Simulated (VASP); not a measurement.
# Ni (Im-3m) in VASP: a series of runs

Ni is run at these levels: PBE; tasks: single point.

Program: VASP 6.6.1. These are calculated values, not measurements. Logs are shortened: lines on timing, memory, paths and dates and some standing lists are left out, and cuts for length are marked.

## (1) The cell of the first run

The structure is cubic, space group Im-3m (No. 229). Conventional cell: a = 2.605 Å, b = 2.605 Å, c = 2.605 Å, α = 90.00°, β = 90.00°, γ = 90.00°. Within 3.0 Å of Ni (site symmetry m-3m) lie 14 Ni at 2.26 to 2.61 Å.

This isn't the form of Ni at room conditions, which is fcc.

## (2) Single point, PBE, collinear spin, ferromagnetic start

File INCAR:

```
SYSTEM = Ni
ALGO     = Normal         ! electronic algorithm
EDIFF    = 1E-7           ! SCF threshold, eV
ENCUT    = 520            ! plane-wave cutoff, eV
GGA      = PE             ! functional
ISIF     = 2              ! what is computed and relaxed
ISMEAR   = -1             ! smearing method
ISPIN    = 2              ! spin polarisation
LASPH    = .TRUE.         ! aspherical terms in the spheres
LCHARG   = .FALSE.        ! write CHGCAR
LMAXMIX  = 4              ! l up to which the mixer works
LORBIT   = 11             ! projections on sites
LREAL    = .FALSE.        ! projectors in reciprocal space
LWAVE    = .FALSE.        ! write WAVECAR
MAGMOM   = 1              ! initial moments
NBANDS   = 15             ! bands
NELM     = 150            ! most SCF steps
PREC     = Accurate       ! precision mode
SIGMA    = 0.08           ! smearing width, eV
```

File KPOINTS:

```
k-points
0
G
  21 21 21
  0 0 0
```

File POSCAR:

```
Ni
1.0
   -1.3025622793      1.3025622793      1.3025622793
    1.3025622793     -1.3025622793      1.3025622793
    1.3025622793      1.3025622793     -1.3025622793
Ni
1
Direct
    0.0000000000      0.0000000000      0.0000000000
```

Potentials or basis: VASP PAW PBE potentials, release 64 (Ni).

The run is started by

```
$ cat potpaw_PBE.64/Ni/POTCAR > POTCAR
$ mpirun -np 1 vasp_std > vasp.out
```

OUTCAR:

```text
SYSTEM = Ni
   EDIFF = 1E-7
   ENCUT = 520
   GGA = PE
   ISIF = 2
   ISMEAR = -1
   ISPIN = 2
   LASPH = .TRUE.
   LORBIT = 11
   LREAL = .FALSE.
   NELM = 150
   PREC = Accurate

 ion  position               nearest neighbor table
   1  0.000  0.000  0.000-

  LATTYP: Found a body centered cubic cell.
 ALAT       =     2.6051245586

  Lattice vectors:

 A1 = (  -1.3025622793,   1.3025622793,   1.3025622793)
 A2 = (   1.3025622793,  -1.3025622793,   1.3025622793)
 A3 = (   1.3025622793,   1.3025622793,  -1.3025622793)

Analysis of symmetry for initial positions (statically):
=====================================================================
 Subroutine PRICEL returns:
 Original cell was already a primitive cell.

 Routine SETGRP: Setting up the symmetry group for a
 body centered cubic supercell.

 Subroutine GETGRP returns: Found 48 space group operations
 (whereof 48 operations were pure point group operations)
 out of a pool of 48 trial point group operations.

The static configuration has the point symmetry O_h .

Analysis of symmetry for dynamics (positions and initial velocities):
=====================================================================
 Subroutine PRICEL returns:
 Original cell was already a primitive cell.

 Routine SETGRP: Setting up the symmetry group for a
 body centered cubic supercell.

 Subroutine GETGRP returns: Found 48 space group operations
 (whereof 48 operations were pure point group operations)
 out of a pool of 48 trial point group operations.

The dynamic configuration has the point symmetry O_h .

Analysis of structural, dynamic, and magnetic symmetry:
=====================================================================
 Subroutine PRICEL returns:
 Original cell was already a primitive cell.

 Routine SETGRP: Setting up the symmetry group for a
 body centered cubic supercell.

 Subroutine GETGRP returns: Found 48 space group operations
 (whereof 48 operations were pure point group operations)
 out of a pool of 48 trial point group operations.

The overall configuration has the point symmetry O_h .

 Subroutine INISYM returns: Found 48 space group operations
 (whereof 48 operations are pure point group operations),
 and found     1 'primitive' translations

----------------------------------------------------------------------------------------

                                     Primitive cell

  volume of cell :       8.8401

  direct lattice vectors                    reciprocal lattice vectors
    -1.302562279  1.302562279  1.302562279     0.000000000  0.383858805  0.383858805
     1.302562279 -1.302562279  1.302562279     0.383858805  0.000000000  0.383858805
     1.302562279  1.302562279 -1.302562279     0.383858805  0.383858805  0.000000000

  length of vectors
     2.256104048  2.256104048  2.256104048     0.542858328  0.542858328  0.542858328

  position of ions in fractional coordinates (direct lattice)
     0.000000000  0.000000000  0.000000000

  ion indices of the primitive-cell ions
   primitive index   ion index
                 1           1

----------------------------------------------------------------------------------------

 KPOINTS: k-points

Automatic generation of k-mesh.
 Grid dimensions read from file:
 generate k-points for:   21   21   21

 Generating k-lattice:

  Cartesian coordinates                     Fractional coordinates (reciprocal lattice)
     0.000000000  0.018278991  0.018278991     0.047619048  0.000000000  0.000000000
     0.018278991  0.000000000  0.018278991     0.000000000  0.047619048  0.000000000
     0.018278991  0.018278991  0.000000000     0.000000000  0.000000000  0.047619048

  Length of vectors
     0.025850397  0.025850397  0.025850397

  Shift w.r.t. Gamma in fractional coordinates (k-lattice)
     0.000000000  0.000000000  0.000000000

 Subroutine IBZKPT returns following result:
 ===========================================

 Found    286 irreducible k-points:

 Following reciprocal coordinates:
            Coordinates               Weight
  0.000000  0.000000  0.000000      1.000000
  0.047619  0.000000  0.000000     12.000000
  0.095238  0.000000  0.000000     12.000000
  0.142857  0.000000  0.000000     12.000000
  0.190476  0.000000  0.000000     12.000000
  0.238095  0.000000  0.000000     12.000000
[... 16 lines left out ...]
  0.142857  0.095238  0.000000     48.000000
  0.190476  0.095238 -0.000000     48.000000
 [... further k-points ...]
   k-points           NKPTS =    286   k-points in BZ     NKDIM =    286   number of bands    NBANDS=     15
   number of dos      NEDOS =    301   number of ions     NIONS =      1
   total plane-waves  NPLWV =   5832
   dimension x,y,z NGX =    18 NGY =   18 NGZ =   18
   dimension x,y,z NGXF=    36 NGYF=   36 NGZF=   36
   ions per type =               1
   NGX,Y,Z   is equivalent  to a cutoff of  13.26, 13.26, 13.26 a.u.
   NGXF,Y,Z  is equivalent  to a cutoff of  26.53, 26.53, 26.53 a.u.
 SYSTEM =  Ni
   PREC   = accura    normal or accurate (medium, high low for compatibility)
   ISTART =      0    job   : 0-new  1-cont  2-samecut
   ICHARG =      2    charge: 1-file 2-atom 10-const
   ISPIN  =      2    spin polarized calculation?
   LNONCOLLINEAR =      F non collinear calculations
   LSORBIT =      F    spin-orbit coupling
   LASPH  =      T    aspherical Exc in radial PAW
   ENCUT  =  520.0 eV  38.22 Ry    6.18 a.u.   4.19  4.19  4.19*2*pi/ulx,y,z
   NELM   =    150;   NELMIN=  2; NELMDL= -5     # of ELM steps
   EDIFF  = 0.1E-06   stopping-criterion for ELM
   LREAL  =      F    real-space projection
   EDIFFG = 0.1E-05   stopping-criterion for IOM
   NSW    =      0    number of steps for IOM
   IBRION =     -1    ionic relax: 0-MD 1-quasi-New 2-CG
   NFREE  =      0    steps in history (QN), initial steepest desc. (CG)
   ISIF   =      2    stress and relaxation
   ISYM   =      2    0-nonsym 1-usesym 2-fastsym
   POTIM  = 0.5000    time-step for ionic-motion
   TEBEG  =    0.0;   TEEND  =   0.0 temperature during run
   PSTRESS=    0.0 pullay stress
   NELECT =      10.0000    total number of electrons
   NUPDOWN=      -1.0000    fix difference up-down
   EMIN   =  10.00;   EMAX   =-10.00  energy-range for DOS
   EFERMI =   0.00;   METHOD = LEGACY
   ISMEAR =    -1;   SIGMA  =   0.08  broadening in eV -4-tet -1-fermi 0-gaus
   EFERMI_NEDOS =   21; number of points for ismear=-14 and -15
   IALGO  =     38    algorithm
   IMIX   =      4    mixing-type and parameters
     AMIX     =   0.40;   BMIX     =  1.00
     AMIX_MAG =   1.60;   BMIX_MAG =  1.00
  volume/ion in A,a.u.               =       8.84        59.66
  Fermi-wavevector in a.u.,A,eV,Ry     =   1.705780  3.223457 39.588671  2.909685
  Thomas-Fermi vector in A             =   2.784937
   LORBIT       =     11    0 simple, 1 ext, 2 COOP (PROOUT), +10 PAW based schemes
   GGA     = PE    functional components
   LHFCALC =     F    Hartree Fock is set to
   AEXX    =    0.0000 exact exchange contribution
   IVDW    =     0    specifies the selected vdW correction
   LEPSILON=     F    determine dielectric tensor
   LRPA    =     F    only Hartree local field effects (RPA)
 spin polarized calculation
  energy-cutoff  :      520.00
  volume of cell :        8.84
 maximum number of plane-waves:       247
 NGX is ok and might be reduce to    18

 number of electron      10.0000010 magnetization       0.0002807

 Free energy of the ion-electron system (eV)
  ---------------------------------------------------
  ext. energy  EPLUGINS =         0.00000000
  ---------------------------------------------------
  free energy    TOTEN  =        -5.02384323 eV

  energy without entropy =       -4.99188670  energy(sigma->0) =       -5.00786496

 E-fermi :  12.4868     XC(G=0): -14.5240

 val. band max:       12.4834647007   @ k =  -0.4286  -0.4286   0.1905
 cond. band min:      12.4868539835   @ k =  -0.3810   0.4286   0.2381
 fundamental gap:      0.0033892828
 Fermi energy:        12.4868175586

 spin component 1

 k-point     1 :       0.0000    0.0000    0.0000
  band No.  band energies     occupation
      1       2.1107      1.00000
      2       9.9299      1.00000
      3       9.9299      1.00000
      4       9.9299      1.00000
      5      11.7063      0.99994
      6      11.7063      0.99994
      7      41.0935      0.00000
      8      41.0935      0.00000
      9      41.0935      0.00000
     10      47.6201      0.00000
     11      47.6201      0.00000
     12      50.8053      0.00000
     13      50.8053      0.00000
     14      50.8053      0.00000
     15      50.9704      0.00000
[... 397 lines left out ...]
 k-point    24 :       0.1905    0.0952   -0.0000
  band No.  band energies     occupation
      1       4.8771      1.00000
      2       9.3164      1.00000
      3       9.5409      1.00000
      4      11.3268      1.00000
      5      11.4877      1.00000
      6      11.8720      0.99954
      7      31.4317      0.00000
      8      34.8160      0.00000
      9      39.3661      0.00000
     10      41.6198      0.00000
     11      46.6882      0.00000
     12      47.7835      0.00000
     13      54.0713      0.00000
     14      54.9402      0.00000
     15      58.1714      0.00000

 [... further k-points ...]

 spin component 2

 k-point     1 :       0.0000    0.0000    0.0000
  band No.  band energies     occupation
      1       2.1107      1.00000
      2       9.9302      1.00000
      3       9.9302      1.00000
      4       9.9302      1.00000
      5      11.7065      0.99994
      6      11.7065      0.99994
      7      41.0934      0.00000
      8      41.0934      0.00000
      9      41.0934      0.00000
     10      47.6201      0.00000
     11      47.6201      0.00000
     12      50.8053      0.00000
     13      50.8053      0.00000
     14      50.8054      0.00000
     15      50.9706      0.00000
[... 397 lines left out ...]
 k-point    24 :       0.1905    0.0952   -0.0000
  band No.  band energies     occupation
      1       4.8771      1.00000
      2       9.3167      1.00000
      3       9.5412      1.00000
      4      11.3270      1.00000
      5      11.4881      1.00000
      6      11.8722      0.99954
      7      31.4317      0.00000
      8      34.8160      0.00000
      9      39.3661      0.00000
     10      41.6198      0.00000
     11      46.6882      0.00000
     12      47.7836      0.00000
     13      54.0713      0.00000
     14      54.9402      0.00000
     15      58.1719      0.00000

 [... further k-points ...]

------------------------ aborting loop because EDIFF is reached ----------------------------------------

  FORCE on cell =-STRESS in cart. coord.  units (eV):
  Direction    XX          YY          ZZ          XY          YZ          ZX
  --------------------------------------------------------------------------------------
  -------------------------------------------------------------------------------------
  Total        3.7630877      3.7630877      3.7630877     -0.0000000     -0.0000000      0.0000000
  in kB      682.0236477    682.0236477    682.0236477     -0.0000000     -0.0000000      0.0000000
  external PRESSURE =     682.0236477 kB  Pullay stress =       0.0000000 kB

 VOLUME and BASIS-vectors are now :
 -----------------------------------------------------------------------------
  energy-cutoff  :      520.00
  volume of cell :        8.84
      direct lattice vectors                 reciprocal lattice vectors
    -1.302562279  1.302562279  1.302562279     0.000000000  0.383858805  0.383858805
     1.302562279 -1.302562279  1.302562279     0.383858805  0.000000000  0.383858805
     1.302562279  1.302562279 -1.302562279     0.383858805  0.383858805  0.000000000

 POSITION                                       TOTAL-FORCE (eV/Angst)
 -----------------------------------------------------------------------------------
      0.00000      0.00000      0.00000         0.000000     -0.000000      0.000000
 -----------------------------------------------------------------------------------
    total drift:                                0.000000      0.000000      0.000000

  FREE ENERGIE OF THE ION-ELECTRON SYSTEM (eV)
  ---------------------------------------------------
  free  energy   TOTEN  =        -5.0238432314 eV

  energy  without entropy=       -4.9918866979  energy(sigma->0) =       -5.00786496

 total charge

# of ion       s       p       d       tot
------------------------------------------
    1        0.591   0.703   8.473   9.768

 magnetization (x)

# of ion       s       p       d       tot
------------------------------------------
    1       -0.000  -0.000   0.000   0.000
```

Wall time 84 s (1 thread of Intel Xeon Platinum 8488C (Sapphire Rapids), shared host); peak memory 0.17 GiB.

Results:

| Item | Value |
| --- | --- |
| Free energy | -5.0238 eV |
| Pressure | 68.2 GPa |
| Band gap on the k mesh | zero (filled and empty bands overlap) |
| Net moment | 0.00 μB per cell |
| Valence electrons inside the program's atomic spheres | Ni 9.77 |

Levels at points of the mesh, in eV from the Fermi level:
Spin up:
```csv
k point,band 2,band 3,band 4,band 5,band 6,band 7,band 8,band 9
"(0.00, 0.00, 0.00)",-2.56,-2.56,-2.56,-0.78,-0.78,28.61,28.61,28.61
```
Spin down:
| k point | band 2 | band 3 | band 4 | band 5 | band 6 | band 7 | band 8 | band 9 |
| --- | --- | --- | --- | --- | --- | --- | --- | --- |
| (0.00, 0.00, 0.00) | -2.56 | -2.56 | -2.56 | -0.78 | -0.78 | 28.61 | 28.61 | 28.61 |

Caveat: the cell stands under pressure; the moments typed at the start vanished in this run.

## (3) Single point, PBE, collinear spin, ferromagnetic start

File INCAR:

```
PREC = Accurate
ENCUT = 520
EDIFF = 1E-6
ISMEAR = -1
SIGMA = 0.08
LREAL = False
LASPH = True
NELM = 150
ALGO = Normal
ISIF = 2
LWAVE = False
LCHARG = True
ISPIN = 2
MAGMOM = 1
LORBIT = 11
LMAXMIX = 4
GGA = PE
LELF = True
LVHAR = True
NBANDS = 15
```

File KPOINTS:

```
Automatic mesh
0
Gamma
  21 21 21
```

File POSCAR:

```
Ni
1.0
   -1.3025849369      1.3025849369      1.3025849369
    1.3025849369     -1.3025849369      1.3025849369
    1.3025849369      1.3025849369     -1.3025849369
Ni
1
Direct
    0.0000000000      0.0000000000      0.0000000000
```

Potentials or basis: VASP PAW PBE potentials, release 64 (Ni).

The run is started by

```
$ cat potpaw_PBE.64/Ni/POTCAR > POTCAR
$ mpirun -np 1 vasp_std > vasp.out
```

Run time: 70 s. Hardware: 1 thread of Intel Xeon Platinum 8488C (Sapphire Rapids), shared host; peak memory 0.17 GiB.

The run converged. Its results:

```
Free energy                                           : -5.0240 eV
Pressure                                              : 68.2 GPa
Band gap on the k mesh                                : zero (filled and empty bands overlap)
Net moment                                            : 0.00 μB per cell
Valence electrons inside the program's atomic spheres : Ni 9.77
```

Levels at points of the mesh, in eV from the Fermi level:
Spin up:
```csv
k point,band 1,band 2,band 3,band 4,band 5,band 6,band 7,band 8,band 9,band 10
"(0.00, 0.00, 0.00)",-10.38,-2.56,-2.56,-2.56,-0.78,-0.78,28.61,28.61,28.61,35.13
```
Spin down:
| k point | band 1 | band 2 | band 3 | band 4 | band 5 | band 6 | band 7 | band 8 | band 9 | band 10 |
| --- | --- | --- | --- | --- | --- | --- | --- | --- | --- | --- |
| (0.00, 0.00, 0.00) | -10.38 | -2.56 | -2.56 | -2.56 | -0.78 | -0.78 | 28.61 | 28.61 | 28.61 | 35.13 |

Caveat: the cell stands under pressure; the moments typed at the start vanished in this run.
